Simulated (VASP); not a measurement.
Input of a VASP 6.6.1 run:

The input POSCAR:

```
CrSeS
1.0
    3.1245488818      0.0000000000      0.0000000000
   -1.5622744409      2.7059387070      0.0000000000
    0.0000000000      0.0000000000     30.2576682784
Cr S Se
1 1 1
Direct
    0.3333333333      0.6666666667      0.2994059477
    0.6666666667      0.3333333333      0.3461663280
    0.6666666667      0.3333333333      0.2467635035
```

The input INCAR.step1:

```
SYSTEM = CrSeS
ALGO     = Normal         ! electronic algorithm
DIPOL    = 0.5 0.5 0.297
EDIFF    = 1E-4           ! SCF threshold, eV
ENCUT    = 520            ! plane-wave cutoff, eV
GGA      = PE             ! functional
IDIPOL   = 3            
ISMEAR   = 0              ! smearing method
LASPH    = .TRUE.         ! aspherical terms in the spheres
LCHARG   = .FALSE.        ! write CHGCAR
LDIPOL   = .TRUE.       
LREAL    = .FALSE.        ! projectors in reciprocal space
LWAVE    = .TRUE.         ! write WAVECAR
NBANDS   = 19             ! bands
NELM     = 80             ! most SCF steps
PREC     = Accurate       ! precision mode
SIGMA    = 0.01           ! smearing width, eV
```

INCAR.step2

```
SYSTEM = CrSeS
ALGO     = Normal         ! electronic algorithm
DIPOL    = 0.5 0.5 0.297
EDIFF    = 1E-6           ! SCF threshold, eV
ENCUT    = 520            ! plane-wave cutoff, eV
IDIPOL   = 3            
ISIF     = 2              ! what is computed and relaxed
ISMEAR   = 0              ! smearing method
ISTART   = 1            
LASPH    = .TRUE.         ! aspherical terms in the spheres
LCHARG   = .FALSE.        ! write CHGCAR
LDIPOL   = .TRUE.       
LMIXTAU  = .TRUE.       
LREAL    = .FALSE.        ! projectors in reciprocal space
LWAVE    = .FALSE.        ! write WAVECAR
METAGGA  = R2SCAN         ! meta-GGA
NBANDS   = 19             ! bands
NELM     = 80             ! most SCF steps
PREC     = Accurate       ! precision mode
SIGMA    = 0.01           ! smearing width, eV
```

The input KPOINTS:

```
k-points
0
G
  12 12 1
  0 0 0
```

Potentials or basis: VASP PAW PBE potentials, release 64 (Cr_pv, S, Se).

Run with:

```bash
$ cat potpaw_PBE.64/Cr_pv/POTCAR potpaw_PBE.64/S/POTCAR potpaw_PBE.64/Se/POTCAR > POTCAR
$ cp INCAR.step1 INCAR
$ mpirun -np 1 vasp_std > vasp.out
$ cp INCAR.step2 INCAR
$ mpirun -np 1 vasp_std > vasp.out
```

Question: Estimate the band gap on the k mesh.

Answer: 0.82 eV, indirect (least direct gap 0.86 eV).

Question: What does it give for the largest force?

Answer: 0.026 eV/Å.

Forces on the atoms (eV/Å):
```
Cr   0.000  0.000  0.026
S    0.000  0.000 -0.018
Se   0.000  0.000 -0.007
```

Caveat: the PAW data sets were made with another functional, which shifts forces and pressure a little. Spin polarisation is off, so any magnetic state and its effect on volume and gap are missing.

Timing: the r2SCAN single point behind this (3 atoms in its input) took 6.5 min of wall time on one MPI rank of Intel Xeon Platinum 8375C (Ice Lake). The host was shared with other jobs, which can slow a run.
